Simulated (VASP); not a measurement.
# Sc2AlN2 (P-3m1) in VASP: further runs

The runs below take Sc2AlN2 through relaxation of cell and atoms, single point, with PBE.

All numbers are computed with VASP 6.6.1; they aren't measurements. Logs are shortened: lines on timing, memory, paths and dates and some standing lists are left out, and cuts for length are marked.

## 1. The cell of the first run

The structure is trigonal, space group P-3m1 (No. 164). Conventional cell: a = 3.200 Å, b = 3.200 Å, c = 7.840 Å, α = 90.00°, β = 90.00°, γ = 120.00°. Sc (site symmetry 3m) has 3 N at 2.19 Å and 3 Al at 2.99 Å within 3.0 Å. Within 3.0 Å of Al (site symmetry -3m) lie 6 N at 2.19 Å and 6 Sc at 2.99 Å. N (site symmetry 3m) has 3 Sc at 2.19 Å and 3 Al at 2.19 Å and 3 N at 2.99 Å within 3.0 Å.

## 2. Relaxation of cell and atoms, PBE

Input file INCAR:

```
SYSTEM = Sc2AlN2
PREC = Accurate
ENCUT = 600
EDIFF = 1E-7
ISMEAR = 0
SIGMA = 0.2
LREAL = .False.
LASPH = .True.
NELM = 120
ALGO = Normal
ISIF = 3
LWAVE = .False.
LCHARG = .False.
GGA = PE
IBRION = 2
NSW = 36
EDIFFG = -0.08
GGA_COMPAT = .False.
NELMIN = 4
```

Input file KPOINTS:

```
regular mesh
0
Gamma
  6 6 2
  0 0 0
```

Input file POSCAR:

```
Sc2AlN2
1.0
    3.2000000000      0.0000000000      0.0000000000
   -1.6000000000      2.7712812900      0.0000000000
    0.0000000000      0.0000000000      7.8400000000
Sc Al N
2 1 2
Direct
    0.6666666700      0.3333333300      0.3000000000
    0.3333333300      0.6666666700      0.7000000000
    0.0000000000      0.0000000000      0.0000000000
    0.6666666700      0.3333333300      0.8500000000
    0.3333333300      0.6666666700      0.1500000000
```

Potentials or basis: VASP PAW PBE potentials, release 64 (Sc_sv, Al, N).

The run is started by

```
$ cat potpaw_PBE.64/Sc_sv/POTCAR potpaw_PBE.64/Al/POTCAR potpaw_PBE.64/N/POTCAR > POTCAR
$ mpirun -np 1 vasp_std > vasp.out
```

OUTCAR:

```text
SYSTEM = Sc2AlN2
   PREC = Accurate
   ENCUT = 600
   EDIFF = 1E-7
   ISMEAR = 0
   LREAL = .False.
   LASPH = .True.
   NELM = 120
   ISIF = 3
   GGA = PE
   IBRION = 2
   NSW = 36
   EDIFFG = -0.08
   NELMIN = 4

 ion  position               nearest neighbor table
   1  0.667  0.333  0.300-   5 2.19   5 2.19   5 2.19   3 2.99   3 2.99   3 2.99
   2  0.333  0.667  0.700-   4 2.19   4 2.19   4 2.19   3 2.99   3 2.99   3 2.99
   3  0.000  0.000  0.000-   4 2.19   5 2.19   5 2.19   4 2.19   4 2.19   5 2.19   1 2.99   2 2.99
                             2 2.99   1 2.99   2 2.99   1 2.99
   4  0.667  0.333  0.850-   2 2.19   3 2.19   2 2.19   3 2.19   3 2.19   2 2.19
   5  0.333  0.667  0.150-   1 2.19   3 2.19   1 2.19   3 2.19   3 2.19   1 2.19

  LATTYP: Found a hexagonal cell.
 ALAT       =     3.2000000000
 C/A-ratio  =     2.4500000000

  Lattice vectors:

 A1 = (   3.2000000000,   0.0000000000,   0.0000000000)
 A2 = (  -1.6000000000,   2.7712812900,   0.0000000000)
 A3 = (   0.0000000000,   0.0000000000,   7.8400000000)

Analysis of symmetry for initial positions (statically):
=====================================================================
 Subroutine PRICEL returns:
 Original cell was already a primitive cell.

 Routine SETGRP: Setting up the symmetry group for a
 hexagonal supercell.

 Subroutine GETGRP returns: Found 12 space group operations
 (whereof 12 operations were pure point group operations)
 out of a pool of 24 trial point group operations.

The static configuration has the point symmetry D_3d.

Analysis of symmetry for dynamics (positions and initial velocities):
=====================================================================
 Subroutine PRICEL returns:
 Original cell was already a primitive cell.

 Routine SETGRP: Setting up the symmetry group for a
 hexagonal supercell.

 Subroutine GETGRP returns: Found 12 space group operations
 (whereof 12 operations were pure point group operations)
 out of a pool of 24 trial point group operations.

The dynamic configuration has the point symmetry D_3d.

 Subroutine INISYM returns: Found 12 space group operations
 (whereof 12 operations are pure point group operations),
 and found     1 'primitive' translations

----------------------------------------------------------------------------------------

                                     Primitive cell

  volume of cell :      69.5259

  direct lattice vectors                    reciprocal lattice vectors
     3.200000000  0.000000000  0.000000000     0.312500000  0.180421959  0.000000000
    -1.600000000  2.771281290  0.000000000     0.000000000  0.360843919  0.000000000
     0.000000000  0.000000000  7.840000000     0.000000000  0.000000000  0.127551020

  length of vectors
     3.200000000  3.199999998  7.840000000     0.360843918  0.360843919  0.127551020

  position of ions in fractional coordinates (direct lattice)
     0.666666670  0.333333330  0.300000000
     0.333333330  0.666666670  0.700000000
     0.000000000  0.000000000  0.000000000
     0.666666670  0.333333330  0.850000000
     0.333333330  0.666666670  0.150000000

  ion indices of the primitive-cell ions
   primitive index   ion index
                 1           1
                 2           2
                 3           3
                 4           4
                 5           5

----------------------------------------------------------------------------------------

 KPOINTS: regular mesh

Automatic generation of k-mesh.
 Grid dimensions read from file:
 generate k-points for:    6    6    2

 Generating k-lattice:

  Cartesian coordinates                     Fractional coordinates (reciprocal lattice)
     0.052083333  0.030070327  0.000000000     0.166666667  0.000000000  0.000000000
     0.000000000  0.060140653  0.000000000     0.000000000  0.166666667  0.000000000
     0.000000000  0.000000000  0.063775510     0.000000000  0.000000000  0.500000000

  Length of vectors
     0.060140653  0.060140653  0.063775510

  Shift w.r.t. Gamma in fractional coordinates (k-lattice)
     0.000000000  0.000000000  0.000000000

 Subroutine IBZKPT returns following result:
 ===========================================

 Found     14 irreducible k-points:

 Following reciprocal coordinates:
            Coordinates               Weight
  0.000000  0.000000  0.000000      1.000000
  0.166667  0.000000  0.000000      6.000000
  0.333333  0.000000  0.000000      6.000000
  0.500000  0.000000  0.000000      3.000000
  0.166667  0.166667  0.000000      6.000000
  0.333333  0.166667  0.000000     12.000000
  0.333333  0.333333  0.000000      2.000000
  0.000000  0.000000  0.500000      1.000000
  0.166667  0.000000  0.500000      6.000000
  0.333333  0.000000  0.500000      6.000000
  0.500000  0.000000  0.500000      3.000000
  0.166667  0.166667  0.500000      6.000000
  0.333333  0.166667  0.500000     12.000000
  0.333333  0.333333  0.500000      2.000000
   k-points           NKPTS =     14   k-points in BZ     NKDIM =     14   number of bands    NBANDS=     21
   number of dos      NEDOS =    301   number of ions     NIONS =      5
   total plane-waves  NPLWV =  50176
   dimension x,y,z NGX =    28 NGY =   28 NGZ =   64
   dimension x,y,z NGXF=    56 NGYF=   56 NGZF=  128
   ions per type =               2   1   2
   NGX,Y,Z   is equivalent  to a cutoff of  14.55, 14.55, 13.57 a.u.
   NGXF,Y,Z  is equivalent  to a cutoff of  29.09, 29.09, 27.14 a.u.
 SYSTEM =  Sc2AlN2
   PREC   = accura    normal or accurate (medium, high low for compatibility)
   ISTART =      0    job   : 0-new  1-cont  2-samecut
   ICHARG =      2    charge: 1-file 2-atom 10-const
   ISPIN  =      1    spin polarized calculation?
   LNONCOLLINEAR =      F non collinear calculations
   LSORBIT =      F    spin-orbit coupling
   LASPH  =      T    aspherical Exc in radial PAW
   ENCUT  =  600.0 eV  44.10 Ry    6.64 a.u.   6.39  6.39 15.66*2*pi/ulx,y,z
   NELM   =    120;   NELMIN=  4; NELMDL= -5     # of ELM steps
   EDIFF  = 0.1E-06   stopping-criterion for ELM
   LREAL  =      F    real-space projection
   EDIFFG = -.8E-01   stopping-criterion for IOM
   NSW    =     36    number of steps for IOM
   IBRION =      2    ionic relax: 0-MD 1-quasi-New 2-CG
   NFREE  =      1    steps in history (QN), initial steepest desc. (CG)
   ISIF   =      3    stress and relaxation
   ISYM   =      2    0-nonsym 1-usesym 2-fastsym
   POTIM  = 0.5000    time-step for ionic-motion
   TEBEG  =    0.0;   TEEND  =   0.0 temperature during run
   PSTRESS=    0.0 pullay stress
   NELECT =      35.0000    total number of electrons
   NUPDOWN=      -1.0000    fix difference up-down
   EMIN   =  10.00;   EMAX   =-10.00  energy-range for DOS
   EFERMI =   0.00;   METHOD = LEGACY
   ISMEAR =     0;   SIGMA  =   0.20  broadening in eV -4-tet -1-fermi 0-gaus
   EFERMI_NEDOS =   21; number of points for ismear=-14 and -15
   IALGO  =     38    algorithm
   IMIX   =      4    mixing-type and parameters
     AMIX     =   0.40;   BMIX     =  1.00
     AMIX_MAG =   1.60;   BMIX_MAG =  1.00
  volume/ion in A,a.u.               =      13.91        93.84
  Fermi-wavevector in a.u.,A,eV,Ry     =   1.302313  2.461014 23.075733  1.696019
  Thomas-Fermi vector in A             =   2.433389
   LORBIT       =      0    0 simple, 1 ext, 2 COOP (PROOUT), +10 PAW based schemes
   GGA     = PE    functional components
   LHFCALC =     F    Hartree Fock is set to
   AEXX    =    0.0000 exact exchange contribution
   IVDW    =     0    specifies the selected vdW correction
   LEPSILON=     F    determine dielectric tensor
   LRPA    =     F    only Hartree local field effects (RPA)
 conjugate gradient relaxation of ions
 non-spin polarized calculation
 Gauss-broadening in eV      SIGMA  =   0.20
  energy-cutoff  :      600.00
  volume of cell :       69.53
 maximum number of plane-waves:      2348
 NGX is ok and might be reduce to    28

--------------------------------------- Ionic step        1  -------------------------------------------

 number of electron      35.0000003 magnetization

 Free energy of the ion-electron system (eV)
  ---------------------------------------------------
  ext. energy  EPLUGINS =         0.00000000
  ---------------------------------------------------
  free energy    TOTEN  =       -37.99819362 eV

  energy without entropy =      -37.93501074  energy(sigma->0) =      -37.96660218

------------------------ aborting loop because EDIFF is reached ----------------------------------------

  FORCE on cell =-STRESS in cart. coord.  units (eV):
  Direction    XX          YY          ZZ          XY          YZ          ZX
  --------------------------------------------------------------------------------------
  -------------------------------------------------------------------------------------
  Total       -3.8589178     -3.8589178     -1.5398884     -0.0000000     -0.0000000      0.0000000
  in kB      -88.9261433    -88.9261432    -35.4856831     -0.0000000     -0.0000000      0.0000000
  external PRESSURE =     -71.1126565 kB  Pullay stress =       0.0000000 kB

 VOLUME and BASIS-vectors are now :
 -----------------------------------------------------------------------------
  energy-cutoff  :      600.00
  volume of cell :       69.53
      direct lattice vectors                 reciprocal lattice vectors
     3.200000000  0.000000000  0.000000000     0.312500000  0.180421959  0.000000000
    -1.600000000  2.771281290  0.000000000     0.000000000  0.360843919  0.000000000
     0.000000000  0.000000000  7.840000000     0.000000000  0.000000000  0.127551020
[... 196 lines left out ...]
 POSITION                                       TOTAL-FORCE (eV/Angst)
 -----------------------------------------------------------------------------------
      1.54833      0.89393      2.41239        -0.000000     -0.000000      0.086909
     -0.00000      1.78786      5.32302         0.000000      0.000000     -0.086909
     -0.00000     -0.00000      7.73541        -0.000000      0.000000      0.000000
      1.54833      0.89393      6.62005         0.000000      0.000000     -0.169140
     -0.00000      1.78786      1.11536        -0.000000     -0.000000      0.169140
 -----------------------------------------------------------------------------------
    total drift:                                0.000000     -0.000000      0.000000

  FREE ENERGIE OF THE ION-ELECTRON SYSTEM (eV)
  ---------------------------------------------------
  free  energy   TOTEN  =       -38.3117470589 eV

  energy  without entropy=      -38.2549603103  energy(sigma->0) =      -38.28335368

--------------------------------------- Ionic step        7  -------------------------------------------

 number of electron      35.0000002 magnetization

 Free energy of the ion-electron system (eV)
  ---------------------------------------------------
  ext. energy  EPLUGINS =         0.00000000
  ---------------------------------------------------
  free energy    TOTEN  =       -38.31706569 eV

  energy without entropy =      -38.25882403  energy(sigma->0) =      -38.28794486

 E-fermi :   7.1676     XC(G=0): -11.2511

 val. band max:        7.1479252863   @ k =   0.3333   0.0000   0.5000
 cond. band min:       7.1716648550   @ k =   0.3333   0.1667   0.5000
 fundamental gap:      0.0237395687
 Fermi energy:         7.1676306565

 k-point     1 :       0.0000    0.0000    0.0000
  band No.  band energies     occupation
      1     -42.4535      2.00000
      2     -42.4338      2.00000
      3     -21.2669      2.00000
      4     -21.1030      2.00000
      5     -20.8503      2.00000
      6     -20.8503      2.00000
[... 13 lines left out ...]
     20       8.9269      0.00000
     21       8.9269      0.00000
[... 332 lines left out ...]
 POSITION                                       TOTAL-FORCE (eV/Angst)
 -----------------------------------------------------------------------------------
      1.55090      0.89541      2.41571        -0.000000     -0.000000      0.019210
     -0.00000      1.79082      5.27852         0.000000      0.000000     -0.019210
      0.00000      0.00000     -0.00000         0.000000      0.000000      0.000000
      1.55090      0.89541      6.56693        -0.000000     -0.000000      0.039497
     -0.00000      1.79082      1.12731         0.000000      0.000000     -0.039497
 -----------------------------------------------------------------------------------
    total drift:                                0.000000      0.000000      0.000000

  FREE ENERGIE OF THE ION-ELECTRON SYSTEM (eV)
  ---------------------------------------------------
  free  energy   TOTEN  =       -38.3170656942 eV

  energy  without entropy=      -38.2588240265  energy(sigma->0) =      -38.28794486

 reached required accuracy - stopping structural energy minimisation
```

Run time: 3.4 min. Hardware: 1 thread of Intel Xeon (Emerald Rapids), shared host; peak memory 0.24 GiB.

Results:

```yaml
Free_energy: -38.3171 eV
Relaxed_volume: 12.82 Å³/atom
Relaxed_cell: a = 3.102 Å, b = 3.102 Å, c = 7.694 Å, α = 90.00°, β = 90.00°, γ = 120.00°
Space_group_after_relaxing_to_0.1_Å: P-3m1 (No. 164)
Energy_gained_by_relaxing: 63.8 meV/atom
Ionic_steps: 7
Pressure_after_relaxing: -0.6 GPa
Largest_force_after_relaxing: 0.039 eV/Å
Band_gap_on_the_k_mesh: zero (an odd number of electrons rules out a gap without spin polarisation)
```

Forces in eV/Å, atoms in the order of the input:
```
Sc   0.000  0.000  0.019
Sc   0.000  0.000 -0.019
Al   0.000  0.000  0.000
N    0.000  0.000  0.039
N    0.000  0.000 -0.039
```

The path:
```csv
step,energy change (eV),largest force (eV/Å),pressure (GPa),volume (Å³)
1,0.0000,1.1154,-7.11,69.53
2,-0.2756,0.7236,2.95,63.49
3,-0.2760,0.7431,2.54,63.68
4,-0.2965,0.5174,-1.61,64.66
5,-0.3034,0.3159,-0.31,64.33
6,-0.3136,0.1691,-0.46,64.24
7,-0.3189,0.0395,-0.63,64.11
```

Final structure:
```
Sc Al N
1.0
     3.10179    0.00000    0.00000
    -1.55090    2.68623    0.00000
     0.00000    0.00000    7.69423
Sc Al N
2 1 2
Direct
  0.66667 0.33333 0.31396
  0.33333 0.66667 0.68604
  0.00000 0.00000 0.00000
  0.66667 0.33333 0.85349
  0.33333 0.66667 0.14651
```

Caveat: the k points lie up to 0.41 Å⁻¹ apart in the final cell, too coarse for converged energies and pressures of a metal; the relaxation stopped at a loose force limit of 0.08 eV/Å, so its end isn't a converged minimum.

## 3. Single point, PBE

This run uses another cell than the first one, of 12.74 Å³/atom.

Input file INCAR:

```
ALGO = Normal ; EDIFF = 1E-6
ENCUT = 600 ; GGA = PE
GGA_COMPAT = F ; ISIF = 2
ISMEAR = 0 ; LASPH = T
LCHARG = T ; LELF = T
LREAL = F ; LVHAR = T
LWAVE = F ; NBANDS = 26
NELM = 120 ; PREC = Accurate
SIGMA = 0.2
```

Input file KPOINTS:

```
k-points
0
Gamma
  6 6 2
```

Input file POSCAR:

```
Sc2AlN2
1.0
    3.0969013067      0.0000000000      0.0000000000
   -1.5484506534      2.6819952046      0.0000000000
    0.0000000000      0.0000000000      7.6704337753
Sc Al N
2 1 2
Direct
    0.6666666667      0.3333333333      0.3136510870
    0.3333333333      0.6666666667      0.6863489130
    0.0000000000      0.0000000000      0.0000000000
    0.6666666667      0.3333333333      0.8531558410
    0.3333333333      0.6666666667      0.1468441590
```

Potentials or basis: VASP PAW PBE potentials, release 64 (Sc_sv, Al, N).

The run is started by

```
$ cat potpaw_PBE.64/Sc_sv/POTCAR potpaw_PBE.64/Al/POTCAR potpaw_PBE.64/N/POTCAR > POTCAR
$ mpirun -np 1 vasp_std > vasp.out
```

Wall time 42 s (1 thread of Intel Xeon (Emerald Rapids), shared host); peak memory 0.22 GiB.

The run converged. Its results:

```yaml
Free_energy: -38.3105 eV
Pressure: 0.5 GPa
Largest_force: 0.131 eV/Å
Band_gap_on_the_k_mesh: zero (an odd number of electrons rules out a gap without spin polarisation)
```

Forces in eV/Å, atoms in the order of the input:
```
Sc   0.000  0.000  0.131
Sc   0.000  0.000 -0.131
Al   0.000  0.000  0.000
N    0.000  0.000  0.115
N    0.000  0.000 -0.115
```

Stress tensor (GPa, compression positive):
```
0.32 0.00 0.00
0.00 0.32 0.00
0.00 0.00 0.72
```

Levels at points of the mesh, in eV from the Fermi level:
```csv
k point,band 15,band 16,band 17,band 18,band 19,band 20
"(0.00, 0.00, 0.00)",-3.06,-3.06,-2.70,1.32,1.34,1.76
"(0.50, 0.00, 0.00)",-3.51,-3.38,-0.86,-0.62,0.24,0.95
"(0.00, 0.00, 0.50)",-3.03,-3.03,-1.67,0.37,1.61,1.91
"(0.50, 0.00, 0.50)",-3.47,-3.41,-0.84,-0.60,0.42,0.52
```

Caveat: the k points lie up to 0.41 Å⁻¹ apart, too coarse for converged energies and pressures of a metal.

The gap in the log of VASP goes by the Fermi energy; the results here count the filled bands.